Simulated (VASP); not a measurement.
PdSeO, 3 atoms in the cell. The cell holds a slab with vacuum, 3 atoms: a = 3.423 Å, b = 3.423 Å, c = 29.353 Å, α = 90.00°, β = 90.00°, γ = 120.00°. 

* Program: VASP 6.6.1
* Task: single point
* Functional: PBE
* Potentials or basis: VASP PAW PBE potentials, release 64 (Pd, O, Se)
* Cutoff: 520 eV
* k mesh: 12 × 12 × 1
* Occupations: fermi-dirac, width 0.02 eV
* Spin: no spin polarisation
* Dipole correction: yes
* Further INCAR settings: ALGO = Normal; EDIFF = 1e-06; NBANDS = 18

Potentials or basis: VASP PAW PBE potentials, release 64 (Pd, O, Se).

The run is started by

```console
$ cat potpaw_PBE.64/Pd/POTCAR potpaw_PBE.64/O/POTCAR potpaw_PBE.64/Se/POTCAR > POTCAR
$ mpirun -np 1 vasp_std > vasp.out
```

Hardware: 1 thread of AMD EPYC 9R45 96-Core Processor (Zen 5), on a shared host.

Question: Estimate the wall time of this run.

Answer: It took 86 s on 1 thread of AMD EPYC 9R45 96-Core Processor (Zen 5), with other jobs on the host, peak memory 0.46 GiB. Counts: scf iterations 25, k points 19.
